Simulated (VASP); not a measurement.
# Al in VASP: notebook, part 2 of 2

VASP 6.6.1. The steps go on from the part before.

### 3 Single point, PBEsol

INCAR

```
SYSTEM = Al
ALGO     = Normal         ! electronic algorithm
EDIFF    = 1E-6           ! SCF threshold, eV
ENCUT    = 400            ! plane-wave cutoff, eV
GGA      = PS             ! functional
GGA_COMPAT= .False.      
ISIF     = 2              ! what is computed and relaxed
ISMEAR   = 1              ! smearing method
LASPH    = .True.         ! aspherical terms in the spheres
LCHARG   = .False.        ! write CHGCAR
LREAL    = .False.        ! projectors in reciprocal space
LWAVE    = .False.        ! write WAVECAR
NBANDS   = 14             ! bands
NELM     = 120            ! most SCF steps
NELMDL   = -8           
PREC     = Accurate       ! precision mode
SIGMA    = 0.1            ! smearing width, eV
```

KPOINTS

```
k-points
0
Gamma
  11 11 1
  0 0 0
```

POSCAR

```
Al
1.0
    2.8637824638      0.0000000000      0.0000000000
    1.4318912319      2.4801083646      0.0000000000
    0.0000000000      0.0000000000     23.5148057707
Al
4
Direct
    0.0000000000      0.0000000000      0.1063160000
    0.3333333300      0.3333333300      0.2057541400
    0.6661878400      0.6667217800      0.3023403500
   -0.0003285400     -0.0000776900      0.3996374800
```

Potentials or basis: VASP PAW PBE potentials, release 64 (Al).

Started as:

```console
cat potpaw_PBE.64/Al/POTCAR > POTCAR
mpirun -np 1 vasp_std > vasp.out
```

OUTCAR:

```text
SYSTEM = Al
   EDIFF = 1E-6
   ENCUT = 400
   GGA = PS
   ISIF = 2
   ISMEAR = 1
   LASPH = .True.
   LREAL = .False.
   NELM = 120
   NELMDL = -8
   PREC = Accurate

 ion  position               nearest neighbor table
   1  0.000  0.000  0.106-   2 2.86   2 2.86   2 2.86
   2  0.333  0.333  0.206-   3 2.81   3 2.81   3 2.81   1 2.86   1 2.86   1 2.86
   3  0.666  0.667  0.302-   2 2.81   2 2.81   2 2.81   4 2.82   4 2.82   4 2.82
   4  1.000  1.000  0.400-   3 2.82   3 2.82   3 2.82

  LATTYP: Found a hexagonal cell.
 ALAT       =     2.8637824638
 C/A-ratio  =     8.2111005524

  Lattice vectors:

 A1 = (  -1.4318912319,  -2.4801083646,   0.0000000000)
 A2 = (   2.8637824638,   0.0000000000,   0.0000000000)
 A3 = (   0.0000000000,   0.0000000000,  23.5148057707)

Analysis of symmetry for initial positions (statically):
=====================================================================
 Subroutine PRICEL returns:
 Original cell was already a primitive cell.

 Routine SETGRP: Setting up the symmetry group for a
 hexagonal supercell.

 Subroutine GETGRP returns: Found  1 space group operations
 (whereof  1 operations were pure point group operations)
[... 187 lines left out ...]
     11       6.1560      0.00000
     12       8.4318      0.00000
     13       8.4869      0.00000
     14      11.4119      0.00000
[... 377 lines left out ...]
      1      -8.7352      2.00000
      2      -7.6098      2.00000
      3      -5.9934      2.00000
      4      -3.6741      2.00000
      5      -1.3020      2.00000
      6       1.6026     -0.00000
      7       3.6252      0.00000
      8       4.4290      0.00000
      9       4.8408      0.00000
     10       5.6692      0.00000
     11       5.9764      0.00000
     12       6.1490      0.00000
     13       6.3573      0.00000
     14       6.8921      0.00000

 [... further k-points ...]

------------------------ aborting loop because EDIFF is reached ----------------------------------------

  FORCE on cell =-STRESS in cart. coord.  units (eV):
  Direction    XX          YY          ZZ          XY          YZ          ZX
  --------------------------------------------------------------------------------------
  -------------------------------------------------------------------------------------
  Total       -1.3198841     -1.3191153     -0.2245811     -0.0002769      0.0001102      0.0019068
  in kB      -12.6617664    -12.6543913     -2.1544266     -0.0026565      0.0010571      0.0182920
  external PRESSURE =      -9.1568614 kB  Pullay stress =       0.0000000 kB

 VOLUME and BASIS-vectors are now :
 -----------------------------------------------------------------------------
  energy-cutoff  :      400.00
  volume of cell :      167.01
      direct lattice vectors                 reciprocal lattice vectors
     2.863782464  0.000000000  0.000000000     0.349188534 -0.201604094  0.000000000
     1.431891232  2.480108365  0.000000000     0.000000000  0.403208188  0.000000000
     0.000000000  0.000000000 23.514805771     0.000000000  0.000000000  0.042526398

 POSITION                                       TOTAL-FORCE (eV/Angst)
 -----------------------------------------------------------------------------------
      0.00000      0.00000      2.50000        -0.000043      0.000038      0.142484
      1.43189      0.82670      4.83827        -0.000859      0.000051     -0.188587
      2.86249      1.65354      7.10947         0.001010     -0.000265      0.040363
      4.29462      2.47992      9.39740        -0.000108      0.000175      0.005739
 -----------------------------------------------------------------------------------
    total drift:                               -0.000000      0.000000     -0.000005

  FREE ENERGIE OF THE ION-ELECTRON SYSTEM (eV)
  ---------------------------------------------------
  free  energy   TOTEN  =       -15.4555484469 eV

  energy  without entropy=      -15.4490251871  energy(sigma->0) =      -15.45337403
```

OSZICAR:

```text
N       E                     dE             d eps       ncg     rms          rms(c)
DAV:   1     0.186310801757E+02    0.18631E+02   -0.33732E+03  1708   0.496E+02
DAV:   2    -0.148240008261E+02   -0.33455E+02   -0.31130E+02  2296   0.908E+01
DAV:   3    -0.161172140440E+02   -0.12932E+01   -0.12679E+01  2352   0.174E+01
[... 19 lines left out ...]
DAV:  23    -0.154555210619E+02   -0.29539E-04   -0.23082E-06  1774   0.424E-03    0.147E-03
DAV:  24    -0.154555432493E+02   -0.22187E-04   -0.21158E-06  1762   0.357E-03    0.101E-03
DAV:  25    -0.154555467512E+02   -0.35019E-05   -0.23433E-07  1786   0.154E-03    0.706E-04
DAV:  26    -0.154555482709E+02   -0.15197E-05   -0.72782E-08  1576   0.845E-04    0.188E-04
DAV:  27    -0.154555484469E+02   -0.17601E-06   -0.57088E-09  1492   0.350E-04
   1 F= -.15455548E+02 E0= -.15453374E+02  d E =-.652326E-02
```

stdout:

```text
POSCAR found type information on POSCAR Al
 POSCAR found :  1 types and       4 ions
 scaLAPACK will be used
 -----------------------------------------------------------------------------
|                                                                             |
|                                                                             |
|     You enforced a specific xc type in the INCAR file but a different       |
|     I HOPE YOU KNOW WHAT YOU ARE DOING!                                     |
|                                                                             |
 -----------------------------------------------------------------------------

 LDA part: xc-table for (Slater+PW92), standard interpolation
 POSCAR, INCAR and KPOINTS ok, starting setup
 FFT: planning ... GRIDC
 FFT: planning ... GRID_SOFT
 FFT: planning ... GRID
 WAVECAR not read
 entering main loop
```

It took 3.8 min on 1 thread of Intel Xeon 8481C, shared host; peak memory 0.27 GiB.

What came out:

| Item | Value |
| --- | --- |
| Free energy | -15.4555 eV |
| Largest force | 0.189 eV/Å |
| Band gap on the k mesh | zero (bands 6 and 7 overlap by 2.17 eV) |

Forces on the atoms (eV/Å):
```
Al   0.000  0.000  0.142
Al  -0.001  0.000 -0.189
Al   0.001  0.000  0.040
Al   0.000  0.000  0.006
```

Levels at points of the mesh, in eV from the Fermi level:
```
           k point  band 4  band 5  band 6  band 7  band 8  band 9
(0.00, 0.00, 0.00)   -5.84   -3.41   -0.45    2.12    3.60    3.96
```

Caveat: there is no dipole correction, which matters where the two faces differ; the PAW data sets were made with another functional, which shifts forces and pressure a little.

### 4 Single point, revPBE+D3(BJ)

INCAR

```
PREC     = Accurate       # precision mode
ENCUT    = 400            # plane-wave cutoff, eV
EDIFF    = 1E-6           # SCF threshold, eV
ISMEAR   = 1              # smearing method
SIGMA    = 0.1            # smearing width, eV
LREAL    = False          # projectors in reciprocal space
LASPH    = True           # aspherical terms in the spheres
NELM     = 120            # most SCF steps
ALGO     = Normal         # electronic algorithm
ISIF     = 2              # what is computed and relaxed
LWAVE    = False          # write WAVECAR
LCHARG   = False          # write CHGCAR
GGA      = RE             # functional
IVDW     = 12             # dispersion correction
NBANDS   = 14             # bands
GGA_COMPAT= False        
NELMDL   = -8
```

KPOINTS

```
regular mesh
0
Gamma
  11 11 1
```

Changes to POSCAR since step 3:

```diff
@@ -10,3 +10,3 @@
     0.3333333300      0.3333333300      0.2057541400
-    0.6661878400      0.6667217800      0.3023403500
-   -0.0003285400     -0.0000776900      0.3996374800
+    0.6661921800      0.6667211600      0.3023399700
+   -0.0003256000     -0.0000773000      0.3996360600
```

Started as:

```console
cat potpaw_PBE.64/Al/POTCAR > POTCAR
mpirun -np 1 vasp_std > vasp.out
```

Wall time 2.7 min (1 thread of Intel Xeon (Emerald Rapids), shared host); peak memory 0.27 GiB.

It converged, with:

- Free energy: -15.4598 eV
- Largest force: 0.210 eV/Å
- Band gap on the k mesh: zero (bands 6 and 7 overlap by 2.16 eV)
- Dispersion energy per atom: -0.494 eV

Forces on the atoms (eV/Å):
```
Al   0.000  0.000  0.210
Al  -0.001  0.000 -0.107
Al   0.001  0.000 -0.046
Al   0.000  0.000 -0.056
```

Levels at points of the mesh, in eV from the Fermi level:
```csv
k point,band 3,band 4,band 5,band 6,band 7,band 8,band 9,band 10
"(0.00, 0.00, 0.00)",-8.18,-5.85,-3.43,-0.44,2.12,3.44,3.77,5.06
```

Caveat: there is no dipole correction, which matters where the two faces differ; the PAW data sets were made with another functional, which shifts forces and pressure a little.

### 5 Single point, PBE+D4

INCAR

```
SYSTEM = Al
PREC     = Accurate       ! precision mode
ENCUT    = 400            ! plane-wave cutoff, eV
EDIFF    = 1E-6           ! SCF threshold, eV
ISMEAR   = 1              ! smearing method
SIGMA    = 0.1            ! smearing width, eV
LREAL    = .False.        ! projectors in reciprocal space
LASPH    = .True.         ! aspherical terms in the spheres
NELM     = 120            ! most SCF steps
ALGO     = Normal         ! electronic algorithm
ISIF     = 2              ! what is computed and relaxed
LWAVE    = .False.        ! write WAVECAR
LCHARG   = .False.        ! write CHGCAR
GGA      = PE             ! functional
IVDW     = 13             ! dispersion correction
NBANDS   = 14             ! bands
GGA_COMPAT= .False.      
NELMDL   = -8
```

KPOINTS

```
Automatic mesh
0
Gamma
  11 11 1
  0 0 0
```

POSCAR is that of step 4.

Started as:

```console
cat potpaw_PBE.64/Al/POTCAR > POTCAR
mpirun -np 1 vasp_std > vasp.out
```

Run time: 4.4 min. Hardware: 1 thread of Intel Xeon (Emerald Rapids), shared host; peak memory 0.27 GiB.

The run converged. Its results:

```yaml
Free_energy: -15.2854 eV
Largest_force: 0.168 eV/Å
Band_gap_on_the_k_mesh: zero (bands 6 and 7 overlap by 2.18 eV)
Dispersion_energy_per_atom: -0.271 eV
```

Forces on the atoms (eV/Å):
```
Al   0.000  0.000  0.168
Al  -0.001  0.000 -0.153
Al   0.001  0.000  0.002
Al   0.000  0.000 -0.018
```

Levels at points of the mesh, in eV from the Fermi level:
| k point | band 4 | band 5 | band 6 | band 7 | band 8 | band 9 |
| --- | --- | --- | --- | --- | --- | --- |
| (0.00, 0.00, 0.00) | -5.85 | -3.41 | -0.44 | 2.11 | 3.51 | 3.89 |

Caveat: there is no dipole correction, which matters where the two faces differ.

### 6 Single point, PBE+D3(BJ)

INCAR

```
SYSTEM = Al
PREC = Accurate ; ENCUT = 400
EDIFF = 1E-6 ; ISMEAR = 1
SIGMA = 0.1 ; LREAL = .FALSE.
LASPH = .TRUE. ; NELM = 120
ALGO = Normal ; ISIF = 2
LWAVE = .FALSE. ; LCHARG = .FALSE.
GGA = PE ; IVDW = 12
NBANDS = 14 ; GGA_COMPAT = .FALSE.
NELMDL = -8
```

KPOINTS

```
regular mesh
0
G
  11 11 1
  0 0 0
```

Changes to POSCAR since step 5:

```diff
@@ -10,3 +10,3 @@
     0.3333333300      0.3333333300      0.2057541400
-    0.6661921800      0.6667211600      0.3023399700
-   -0.0003256000     -0.0000773000      0.3996360600
+    0.6661921839      0.6667211623      0.3023399668
+   -0.0003255957     -0.0000773005      0.3996360569
```

Potentials or basis: VASP PAW PBE potentials, release 64 (Al).

Started as:

```console
cat potpaw_PBE.64/Al/POTCAR > POTCAR
mpirun -np 1 vasp_std > vasp.out
```

Run time: 4.1 min. Hardware: 1 thread of Intel Xeon 8481C, shared host; peak memory 0.27 GiB.

Results (log left out):

```
Free energy                : -15.2240 eV
Largest force              : 0.163 eV/Å
Band gap on the k mesh     : zero (bands 6 and 7 overlap by 2.18 eV)
Dispersion energy per atom : -0.256 eV
```

Forces on the atoms (eV/Å):
```
Al   0.000  0.000  0.163
Al  -0.001  0.000 -0.154
Al   0.001  0.000  0.003
Al   0.000  0.000 -0.012
```

Levels at points of the mesh, in eV from the Fermi level:
```tsv
k point	band 3	band 4	band 5	band 6	band 7	band 8	band 9	band 10
(0.00, 0.00, 0.00)	-8.17	-5.85	-3.41	-0.44	2.11	3.51	3.89	5.15
```

Caveat: there is no dipole correction, which matters where the two faces differ.

### 7 The runs side by side

| level | gap on the mesh (eV) | largest force (eV/Å) |
| --- | --- | --- |
| PBE+D3(BJ) | none | 0.16 |
| PBEsol | none | 0.19 |
| revPBE+D3(BJ) | none | 0.21 |
| PBE+D4 | none | 0.17 |

Alike in all rows: task single point; potentials or basis VASP PAW PBE potentials, release 64 (Al); no spin polarisation; cell as given; k mesh 11 × 11 × 1; cutoff (eV) 400; smearing methfessel-paxton 0.1 eV.

Caveats: there is no dipole correction, which matters where the two faces differ; the PAW data sets were made with another functional, which shifts forces and pressure a little (at least some runs).

Total energies depend on the potentials used, so only differences within one code and one set of settings carry meaning.
